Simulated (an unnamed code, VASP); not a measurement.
## B2C in VASP and in the unnamed code

```
B C
1.0
    -5.51706   -0.01028    0.02573
    -0.01146   -5.52090   -0.01870
     1.00011    1.78633    5.93964
B C
16 8
Direct
  0.48441 0.19986 0.85044
  0.13802 0.21012 0.88323
  0.49639 0.70454 0.84299
  0.11044 0.71380 0.87242
  0.77946 0.31494 0.65752
  0.27062 0.30373 0.64204
  0.77533 0.93479 0.61446
  0.27342 0.95020 0.62654
  0.00372 0.29555 0.15711
  0.38968 0.28623 0.12755
  0.01573 0.80020 0.14962
  0.36199 0.78988 0.11674
  0.72467 0.06507 0.38548
  0.22660 0.04966 0.37347
  0.72042 0.68509 0.34254
  0.22928 0.69623 0.35796
  0.55621 0.92313 0.75255
  0.04171 0.91728 0.74698
  0.54368 0.42375 0.74783
  0.04466 0.42432 0.75044
  0.94385 0.07690 0.24751
  0.45829 0.08275 0.25304
  0.95617 0.57629 0.25203
  0.45524 0.57569 0.24952
```

Change from the starting cell: cell x2, atoms moved at random (sigma 0.15 Å) and cell strained at random (1.5 %), then relaxed without symmetry.

Alike in both runs: functional PBE; k mesh 4 × 4 × 4; occupations gaussian, width 0.2 eV; no spin polarisation.

The unnamed code relaxed the structure, and its values are those at the end. VASP's run is a single point on that final structure, the one shown.

|  | VASP | unnamed code |
| --- | --- | --- |
| version | VASP 6.6.1 | unnamed code |
| potentials or method | VASP PAW PBE potentials, release 64 (B, C) | scalar-relativistic, plane waves, PAW |
| plane-wave cutoff (eV) | 520 | 420 |
| valence electrons in the cell | 80 | 80 |

|  | VASP | unnamed code | unnamed code less VASP |
| --- | --- | --- | --- |
| gap on the k mesh at the Fermi level (eV) | none | none | - |
| pressure (GPa) | 0.2 | 0.1 | -0.17 |
| rms of the force components (eV/Å) | 0.010 | 0.007 | -0.0033 |

A gap of «none» marks a metal or a gap that the smearing closes.

Run times:

|  | VASP | unnamed code |
| --- | --- | --- |
| wall time | not given | 127 s |
| run on | 1 core | 4 threads |
| processor | AMD EPYC 7R13 (Zen 3) | Intel Xeon at 2.7 GHz |
| launch command | `mpirun -np 1 vasp_std > vasp.out` | `dft run input.yaml --threads 4 --pin off --max-ram 10240MiB --backend cpu --events-out ev --progress --plain --runs-dir out` |

Each run was timed once on a shared host, so it is rough. The unnamed code's time covers its whole relaxation, of 12 steps. The unnamed code was a development build.
